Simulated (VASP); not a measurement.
# SiO2 in VASP: notebook

Runs on SiO2. Level: PBE+D3(BJ). Tasks: single point, relaxation of shape and atoms at fixed volume.

Program: VASP 6.6.1. These are calculated values, not measurements. Logs are shortened: lines on timing, memory, paths and dates and some standing lists are left out, and cuts for length are marked.

**1. The cell of the first run**

It takes space group R-3m (No. 166, trigonal). The conventional cell has a = 2.693 Å, b = 2.693 Å, c = 14.474 Å, α = 90.00°, β = 90.00°, γ = 120.00°. Si (site symmetry -3m) has 6 O at 1.80 Å within 2.4 Å. O (site symmetry 3m) has 3 Si at 1.80 Å and 3 O at 2.40 Å within 2.5 Å.

**2. Single point, PBE+D3(BJ) (10.10 Å³/atom)**

INCAR reads:

```
PREC     = Accurate       # precision mode
ENCUT    = 520            # plane-wave cutoff, eV
EDIFF    = 1E-7           # SCF threshold, eV
ISMEAR   = 0              # smearing method
SIGMA    = 0.02           # smearing width, eV
LREAL    = False          # projectors in reciprocal space
LASPH    = True           # aspherical terms in the spheres
NELM     = 100            # most SCF steps
ALGO     = Normal         # electronic algorithm
ISIF     = 2              # what is computed and relaxed
LWAVE    = False          # write WAVECAR
LCHARG   = False          # write CHGCAR
GGA      = PE             # functional
IVDW     = 12             # dispersion correction
NBANDS   = 15             # bands
```

KPOINTS reads:

```
regular mesh
0
Gamma
  12 12 12
```

POSCAR reads:

```
SiO2
1.0
    1.3466088431      0.7774649780      4.8245387773
   -1.3466088431      0.7774649780      4.8245387773
    0.0000000000     -1.5549299562      4.8245387772
Si O
1 2
Direct
    0.5000000000      0.5000000000      0.5000000000
    0.7700713230      0.7700713230      0.7700713230
    0.2299286770      0.2299286770      0.2299286770
```

Potentials or basis: VASP PAW PBE potentials, release 64 (Si, O).

Launch:

```
$ cat potpaw_PBE.64/Si/POTCAR potpaw_PBE.64/O/POTCAR > POTCAR
$ mpirun -np 1 vasp_std > vasp.out
```

OUTCAR:

```text
PREC = Accurate
   ENCUT = 520
   EDIFF = 1E-7
   ISMEAR = 0
   LREAL = False
   LASPH = True
   NELM = 100
   ISIF = 2
   GGA = PE
   IVDW = 12
 IVDW          = 12

 ion  position               nearest neighbor table
   1  0.500  0.500  0.500-   3 1.80   2 1.80   3 1.80   3 1.80   2 1.80   2 1.80
   2  0.770  0.770  0.770-   1 1.80   1 1.80   1 1.80
   3  0.230  0.230  0.230-   1 1.80   1 1.80   1 1.80

  LATTYP: Found a trigonal (rhomboedric) cell.
 ALAT       =     5.0689231186
 COS(alpha) =     0.8588497956

  Lattice vectors:

 A1 = (   1.3466088431,   0.7774649780,   4.8245387773)
 A2 = (  -1.3466088431,   0.7774649780,   4.8245387773)
 A3 = (   0.0000000000,  -1.5549299562,   4.8245387772)

Analysis of symmetry for initial positions (statically):
=====================================================================
 Subroutine PRICEL returns:
 Original cell was already a primitive cell.

 Routine SETGRP: Setting up the symmetry group for a
 trigonal (rhombohedral) supercell.

 Subroutine GETGRP returns: Found 12 space group operations
 (whereof 12 operations were pure point group operations)
 out of a pool of 12 trial point group operations.

The static configuration has the point symmetry D_3d.

Analysis of symmetry for dynamics (positions and initial velocities):
=====================================================================
 Subroutine PRICEL returns:
 Original cell was already a primitive cell.

 Routine SETGRP: Setting up the symmetry group for a
 trigonal (rhombohedral) supercell.

 Subroutine GETGRP returns: Found 12 space group operations
 (whereof 12 operations were pure point group operations)
 out of a pool of 12 trial point group operations.

The dynamic configuration has the point symmetry D_3d.

 Subroutine INISYM returns: Found 12 space group operations
 (whereof 12 operations are pure point group operations),
 and found     1 'primitive' translations

----------------------------------------------------------------------------------------

                                     Primitive cell

  volume of cell :      30.3061

  direct lattice vectors                    reciprocal lattice vectors
     1.346608843  0.777464978  4.824538777     0.371303072  0.214371928  0.069091233
    -1.346608843  0.777464978  4.824538777    -0.371303072  0.214371928  0.069091233
     0.000000000 -1.554929956  4.824538777     0.000000000 -0.428743857  0.069091233

  length of vectors
     5.068923119  5.068923119  5.068923119     0.434275136  0.434275136  0.434275136

  position of ions in fractional coordinates (direct lattice)
     0.500000000  0.500000000  0.500000000
     0.770071323  0.770071323  0.770071323
     0.229928677  0.229928677  0.229928677

  ion indices of the primitive-cell ions
   primitive index   ion index
                 1           1
                 2           2
                 3           3

----------------------------------------------------------------------------------------

 KPOINTS: regular mesh

Automatic generation of k-mesh.
 Grid dimensions read from file:
 generate k-points for:   12   12   12

 Generating k-lattice:

  Cartesian coordinates                     Fractional coordinates (reciprocal lattice)
     0.030941923  0.017864327  0.005757603     0.083333333  0.000000000 -0.000000000
    -0.030941923  0.017864327  0.005757603     0.000000000  0.083333333 -0.000000000
     0.000000000 -0.035728655  0.005757603    -0.000000000 -0.000000000  0.083333333

  Length of vectors
     0.036189595  0.036189595  0.036189595

  Shift w.r.t. Gamma in fractional coordinates (k-lattice)
     0.000000000  0.000000000  0.000000000

 Subroutine IBZKPT returns following result:
 ===========================================

 Found    189 irreducible k-points:

 Following reciprocal coordinates:
            Coordinates               Weight
  0.000000  0.000000  0.000000      1.000000
  0.083333  0.000000  0.000000      6.000000
  0.166667 -0.000000  0.000000      6.000000
  0.250000 -0.000000 -0.000000      6.000000
  0.333333  0.000000 -0.000000      6.000000
  0.416667  0.000000  0.000000      6.000000
[... 16 lines left out ...]
  0.500000  0.166667  0.000000     12.000000
 -0.416667  0.166667 -0.000000     12.000000
 [... further k-points ...]
   k-points           NKPTS =    189   k-points in BZ     NKDIM =    189   number of bands    NBANDS=     15
   number of dos      NEDOS =    301   number of ions     NIONS =      3
   total plane-waves  NPLWV =  64000
   dimension x,y,z NGX =    40 NGY =   40 NGZ =   40
   dimension x,y,z NGXF=    80 NGYF=   80 NGZF=   80
   ions per type =               1   2
   NGX,Y,Z   is equivalent  to a cutoff of  13.12, 13.12, 13.12 a.u.
   NGXF,Y,Z  is equivalent  to a cutoff of  26.24, 26.24, 26.24 a.u.
 SYSTEM =  unknown system
   PREC   = accura    normal or accurate (medium, high low for compatibility)
   ISTART =      0    job   : 0-new  1-cont  2-samecut
   ICHARG =      2    charge: 1-file 2-atom 10-const
   ISPIN  =      1    spin polarized calculation?
   LNONCOLLINEAR =      F non collinear calculations
   LSORBIT =      F    spin-orbit coupling
   LASPH  =      T    aspherical Exc in radial PAW
   ENCUT  =  520.0 eV  38.22 Ry    6.18 a.u.   9.42  9.42  9.42*2*pi/ulx,y,z
   NELM   =    100;   NELMIN=  2; NELMDL= -5     # of ELM steps
   EDIFF  = 0.1E-06   stopping-criterion for ELM
   LREAL  =      F    real-space projection
   EDIFFG = 0.1E-05   stopping-criterion for IOM
   NSW    =      0    number of steps for IOM
   IBRION =     -1    ionic relax: 0-MD 1-quasi-New 2-CG
   NFREE  =      0    steps in history (QN), initial steepest desc. (CG)
   ISIF   =      2    stress and relaxation
   ISYM   =      2    0-nonsym 1-usesym 2-fastsym
   POTIM  = 0.5000    time-step for ionic-motion
   TEBEG  =    0.0;   TEEND  =   0.0 temperature during run
   PSTRESS=    0.0 pullay stress
   NELECT =      16.0000    total number of electrons
   NUPDOWN=      -1.0000    fix difference up-down
   EMIN   =  10.00;   EMAX   =-10.00  energy-range for DOS
   EFERMI =   0.00;   METHOD = LEGACY
   ISMEAR =     0;   SIGMA  =   0.02  broadening in eV -4-tet -1-fermi 0-gaus
   EFERMI_NEDOS =   21; number of points for ismear=-14 and -15
   IALGO  =     38    algorithm
   IMIX   =      4    mixing-type and parameters
     AMIX     =   0.40;   BMIX     =  1.00
     AMIX_MAG =   1.60;   BMIX_MAG =  1.00
  volume/ion in A,a.u.               =      10.10        68.17
  Fermi-wavevector in a.u.,A,eV,Ry     =   1.323138  2.500368 23.819629  1.750693
  Thomas-Fermi vector in A             =   2.452768
   LORBIT       =      0    0 simple, 1 ext, 2 COOP (PROOUT), +10 PAW based schemes
   GGA     = PE    functional components
   LHFCALC =     F    Hartree Fock is set to
   AEXX    =    0.0000 exact exchange contribution
   IVDW    =    12    specifies the selected vdW correction
   LEPSILON=     F    determine dielectric tensor
   LRPA    =     F    only Hartree local field effects (RPA)
 non-spin polarized calculation
 Gauss-broadening in eV      SIGMA  =   0.02
  energy-cutoff  :      520.00
  volume of cell :       30.31
 maximum number of plane-waves:       832
 NGX is ok and might be reduce to    40
   NGX = 19   NGY = 19   NGZ = 19

 number of electron      16.0000000 magnetization

 Free energy of the ion-electron system (eV)
  ---------------------------------------------------
  ext. energy  EPLUGINS =         0.00000000
  ---------------------------------------------------
  free energy    TOTEN  =       -22.75293295 eV

  energy without entropy =      -22.75293295  energy(sigma->0) =      -22.75293295

 E-fermi :   3.4865     XC(G=0): -10.3756

 val. band max:        3.3934841747   @ k =  -0.0833   0.0833   0.0833
 cond. band min:       9.5585280156   @ k =   0.0000   0.0000   0.0000
 fundamental gap:      6.1650438408
 Fermi energy:         3.4864772511

 k-point     1 :       0.0000    0.0000    0.0000
  band No.  band energies     occupation
      1     -17.9312      2.00000
      2     -14.0984      2.00000
      3      -1.6825      2.00000
      4       1.1900      2.00000
      5       1.1900      2.00000
      6       2.2729      2.00000
      7       2.2729      2.00000
      8       3.0835      2.00000
      9       9.5585      0.00000
     10      11.6332      0.00000
     11      16.2644      0.00000
     12      16.5794      0.00000
     13      16.5794      0.00000
     14      19.9413      0.00000
     15      19.9413      0.00000

 k-point     2 :       0.0833    0.0000    0.0000
  band No.  band energies     occupation
      1     -17.8100      2.00000
      2     -14.0524      2.00000
      3      -1.6092      2.00000
      4       0.5450      2.00000
      5       1.0132      2.00000
      6       1.8652      2.00000
      7       2.2865      2.00000
      8       3.2510      2.00000
      9      10.0309      0.00000
     10      12.0217      0.00000
     11      15.4926      0.00000
     12      16.8131      0.00000
     13      17.1821      0.00000
     14      19.2540      0.00000
     15      20.2120      0.00000
[... 365 lines left out ...]
      3      -4.3236      2.00000
      4      -2.6861      2.00000
      5      -1.4410      2.00000
      6       0.4590      2.00000
      7       1.8381      2.00000
      8       2.7590      2.00000
      9      12.7480      0.00000
     10      15.2817      0.00000
     11      16.5455      0.00000
     12      16.9563      0.00000
     13      17.9853      0.00000
     14      18.7593      0.00000
     15      19.3869      0.00000

 k-point    24 :      -0.4167    0.1667   -0.0000
  band No.  band energies     occupation
      1     -14.8765      2.00000
      2     -14.0462      2.00000
      3      -4.6279      2.00000
      4      -2.6337      2.00000
      5      -1.7320      2.00000
      6       0.3564      2.00000
      7       2.0983      2.00000
      8       2.5343      2.00000
      9      12.6683      0.00000
     10      15.2060      0.00000
     11      16.8187      0.00000
     12      17.8067      0.00000
     13      17.8685      0.00000
     14      18.4853      0.00000
     15      19.4981      0.00000

 [... further k-points ...]

------------------------ aborting loop because EDIFF is reached ----------------------------------------

 Edisp (eV)   -0.52926

 E8    (eV) :    -0.1771

  FORCE on cell =-STRESS in cart. coord.  units (eV):
  Direction    XX          YY          ZZ          XY          YZ          ZX
  --------------------------------------------------------------------------------------
  -------------------------------------------------------------------------------------
  Total      -0.13425    -0.13425    -0.30161     0.00000    -0.00000     0.00000
  in kB      -7.09715    -7.09715   -15.94531     0.00000    -0.00000     0.00000
  external pressure =      -10.05 kB  Pullay stress =        0.00 kB

 VOLUME and BASIS-vectors are now :
 -----------------------------------------------------------------------------
  energy-cutoff  :      520.00
  volume of cell :       30.31
      direct lattice vectors                 reciprocal lattice vectors
     1.346608843  0.777464978  4.824538777     0.371303072  0.214371928  0.069091233
    -1.346608843  0.777464978  4.824538777    -0.371303072  0.214371928  0.069091233
     0.000000000 -1.554929956  4.824538777     0.000000000 -0.428743857  0.069091233

 POSITION                                       TOTAL-FORCE (eV/Angst)
 -----------------------------------------------------------------------------------
      0.00000     -0.00000      7.23681         0.000000      0.000000     -0.000000
      0.00000     -0.00000     11.14572         0.000000      0.000000     -0.013748
      0.00000     -0.00000      3.32790         0.000000     -0.000000      0.013748
 -----------------------------------------------------------------------------------
    total drift:                                0.000000     -0.000000      0.000000

  FREE ENERGIE OF THE ION-ELECTRON SYSTEM (eV)
  ---------------------------------------------------
  free  energy   TOTEN  =       -23.2821917763 eV

  energy  without entropy=      -23.2821917763  energy(sigma->0) =      -23.28219178
```

Wall time 3.6 min (1 thread of Intel Xeon Platinum 8175M at 2.50GHz (Skylake/Cascade Lake), shared host); peak memory 0.27 GiB.

Results:

```
Free energy                : -23.2822 eV
Pressure                   : -1.0 GPa
Largest force              : 0.014 eV/Å
Band gap on the k mesh     : 6.17 eV (least direct gap 6.47 eV)
Dispersion energy per atom : -0.176 eV
```

Forces in eV/Å, atoms in the order of the input:
```
Si   0.000  0.000  0.000
O    0.000  0.000 -0.014
O    0.000  0.000  0.014
```

(Part 1 of 2 ends here.)
